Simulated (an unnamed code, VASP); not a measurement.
**Na in VASP and in the unnamed code**

```xyz
2
Lattice="3.5787 0.0000 0.0000 -1.7893 3.0992 0.0000 0.0000 0.0000 6.1540" Properties=species:S:1:pos:R:3 pbc="T T T"
Na    0.0000    2.0661    1.5385
Na    1.7893    1.0331    4.6155
```

Change from the starting cell: strain -0.050 along x and y, +0.000 along z, atoms carried along.

Alike in both runs: task single point; functional r2SCAN; k mesh 12 × 12 × 8; occupations gaussian, width 0.15 eV; no spin polarisation.

```csv
,VASP,unnamed code
version,VASP 6.6.1,unnamed code
potentials or method,"VASP PAW PBE potentials, release 64 (Na_pv)","scalar-relativistic, plane waves, PAW"
plane-wave cutoff (eV),520,500
valence electrons in the cell,14,18
```

|  | VASP | unnamed code | unnamed code less VASP |
| --- | --- | --- | --- |
| gap on the k mesh at the Fermi level (eV) | none | none | - |
| pressure (GPa) | 1.0 | 0.9 | -0.06 |
| traceless stress, the component that is largest in VASP (GPa) | -0.59 | -0.64 | -0.044 |

VASP's potentials were made for PBE, not for r2SCAN. A gap of «none» marks a metal or a gap that the smearing closes. The functional is the same, so the differences come from potentials, cutoffs and numerics. VASP's potentials hold 14 valence electrons a cell and the unnamed code's 18, so a difference there can come from the potentials and not from the codes.

How long it took:

|  | VASP | unnamed code |
| --- | --- | --- |
| wall time | not given | 9.3 s |
| run on | 1 core | 1 thread |
| processor | virtual AMD Turin | Arm Neoverse V1 |
| launch command | `mpirun -np 1 vasp_std > vasp.out` | `dft run input.yaml --threads 1 --pin off --max-ram 2560MiB --backend cpu --events-out ev --progress --plain --runs-dir out` |

Each run was timed once on a host shared with other jobs, which can slow it. A time includes anything else that the run computed. The unnamed code was a development build. These times show the scale of the cost.
